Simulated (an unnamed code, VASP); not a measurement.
**MoWSeS3 in VASP and in the unnamed code**

File POSCAR:

```
MoWSeS3
1.0
    3.2027506623      0.0000000000      0.0000000000
   -1.6013753312      2.7736634355      0.0000000000
    0.0000000000      0.0000000000     24.5200000000
S Mo W Se
3 1 1 1
Direct
    0.6666666667      0.3333333333      0.3077195275
    0.6666666667      0.3333333333      0.4338640756
    0.3333333333      0.6666666667      0.5615011533
    0.3333333333      0.6666666667      0.3707714013
    0.6666666667      0.3333333333      0.6243596585
    0.3333333333      0.6666666667      0.6940354073
```

INCAR.step1

```
SYSTEM = MoWSeS3
PREC = Accurate ; ENCUT = 400
EDIFF = 1E-5 ; ISMEAR = 0
SIGMA = 0.04 ; LREAL = .False.
LASPH = .True. ; NELM = 120
ALGO = Normal ; ISIF = 2
LWAVE = .True. ; LCHARG = .False.
LDIPOL = .True. ; IDIPOL = 3
DIPOL = 0.5 0.5 0.499 ; GGA = PE
NBANDS = 35 ; GGA_COMPAT = .False.
NELMDL = -8
```

File INCAR.step2:

```
SYSTEM = MoWSeS3
PREC = Accurate ; ENCUT = 400
EDIFF = 1E-6 ; ISMEAR = 0
SIGMA = 0.04 ; LREAL = .False.
LASPH = .True. ; NELM = 120
ALGO = Normal ; ISIF = 2
LWAVE = .False. ; LCHARG = .False.
LDIPOL = .True. ; IDIPOL = 3
DIPOL = 0.5 0.5 0.499 ; GGA = PE
LHFCALC = .True. ; HFSCREEN = 0.2079
PRECFOCK = Normal ; ISTART = 1
NBANDS = 35 ; GGA_COMPAT = .False.
```

KPOINTS

```
regular mesh
0
Gamma
  6 6 1
  0 0 0
```

Input for the unnamed code:

```yaml
crystal:
  lattice:
    - [3.2027506623, 0.0, 0.0]
    - [-1.6013753312, 2.7736634355, 0.0]
    - [0.0, 0.0, 24.52]
  atoms:
    - { symbol: S, position: [0.6666666667, 0.3333333333, 0.3077195275] }
    - { symbol: Mo, position: [0.3333333333, 0.6666666667, 0.3707714013] }
    - { symbol: S, position: [0.6666666667, 0.3333333333, 0.4338640756] }
    - { symbol: S, position: [0.3333333333, 0.6666666667, 0.5615011533] }
    - { symbol: W, position: [0.6666666667, 0.3333333333, 0.6243596585] }
    - { symbol: Se, position: [0.3333333333, 0.6666666667, 0.6940354073] }
basis:
  ecutwfc: 420
kpoints:
  mp_grid: { grid: [6, 6, 1] }
hamiltonian:
  xc: hse06
  pseudopotentials: { kind: paw, paw: { folder: soft_1 } }
scf:
  occupations: { method: gaussian, width: 0.04 }
  n_extra_bands: 8
  max_iter: 160
output:
  eigenvalues: true
  write_density: true
  write_potential: true
  elf: true
  volumetric_format: npy
efield:
  axis: 3
  dipole_correction: true
```

Alike in both runs: task single point; functional HSE06; k mesh 6 × 6 × 1; occupations gaussian, width 0.04 eV; no spin polarisation.

|  | VASP | unnamed code |
| --- | --- | --- |
| version | VASP 6.6.1 | unnamed code |
| potentials or method | VASP PAW PBE potentials, release 64 (S, Mo_sv, W_sv, Se) | scalar-relativistic, plane waves, PAW |
| plane-wave cutoff (eV) | 400 | 420 |
| valence electrons in the cell | 52 | 62 |

|  | VASP | unnamed code | unnamed code less VASP |
| --- | --- | --- | --- |
| gap on the k mesh at the Fermi level (eV) | 1.47 | 1.45 | -0.023 |
| least direct gap on the mesh (eV) | 1.79 | 1.78 | -0.010 |

The functional is the same, so the differences come from potentials, cutoffs and numerics. VASP's potentials hold 52 valence electrons a cell and the unnamed code's 62, so a difference there can come from the potentials and not from the codes. The unnamed code's warnings: xc potential rough in thin density.

Neither program's run includes spin-orbit coupling.

How long it took:

- unnamed code: 49 s of wall time on 2 threads of an Arm Neoverse V2, started by `dft run input.yaml --threads 2 --pin off --max-ram 5120MiB --backend cpu --events-out ev --progress --plain --runs-dir out`.

Each run was timed once on a shared host, so it is rough. A time includes anything else that the run computed. The unnamed code was a development build. These times show the scale of the cost.
